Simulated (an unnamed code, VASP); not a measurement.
## One calculation of Ge2Sb2Te5, two programs

```
Ge Sb Te
1.0
     4.20173    0.00000    0.00000
    -2.10087    3.60242    0.00000
     0.00000    0.00000   17.10608
Ge Sb Te
2 2 5
Direct
  0.00000 0.00000 0.33811
  0.00000 0.00000 0.66189
  0.33333 0.66667 0.11669
  0.66667 0.33333 0.88331
  0.00000 0.00000 0.00000
  0.33333 0.66667 0.78106
  0.66667 0.33333 0.21894
  0.33333 0.66667 0.42068
  0.66667 0.33333 0.57932
```

Change from the starting cell: strain -0.0100 x Voigt [0, 1, 0, 0, 0, 0], atoms carried along.

Alike in both runs: task single point; functional PBEsol; k mesh 12 × 12 × 4; occupations gaussian, width 0.15 eV; no spin polarisation.

|  | VASP | unnamed code |
| --- | --- | --- |
| version | VASP 6.6.1 | unnamed code |
| potentials or method | VASP PAW PBE potentials, release 64 (Ge_d, Sb, Te) | scalar-relativistic, plane waves, PAW |
| plane-wave cutoff (eV) | 520 | 420 |
| valence electrons in the cell | 68 | 138 |

VASP gave:

| Quantity | Value |
| --- | --- |
| gap on the k mesh at the Fermi level (eV) | none |
| pressure (GPa) | 0.7 |
| traceless stress, the component that is largest in VASP (GPa) | 0.38 |
| rms of the force components (eV/Å) | 0.036 |

Task: Which values does the unnamed code return?

Result: gap on the k mesh at the Fermi level (eV): none; pressure (GPa): 0.6; traceless stress, the component that is largest in VASP (GPa): 0.39; rms of the force components (eV/Å): 0.023.

VASP's potentials were made for PBE, not for PBEsol. Atom by atom the forces differ by 0.013 eV/Å (rms over components). A gap of «none» marks a metal or a gap that the smearing closes. VASP's potentials hold 68 valence electrons a cell and the unnamed code's 138, so a difference there can come from the potentials and not from the codes.

Neither program's run includes spin-orbit coupling.

Run times:

|  | VASP | unnamed code |
| --- | --- | --- |
| wall time | not given | 53 s |
| run on | 4 cores (one MPI rank each) | 2 threads |
| processor | virtual AMD Turin | Intel Xeon 6975P-C (Granite Rapids) |
| launch command | `mpirun -np 4 vasp_std > vasp.out` | `dft run input.yaml --threads 2 --pin off --max-ram 5120MiB --backend cpu --events-out ev --progress --plain --runs-dir out` |

Each time is that of a single run on a shared host, so it is rough. A time includes anything else that the run computed. The unnamed code was a development build.
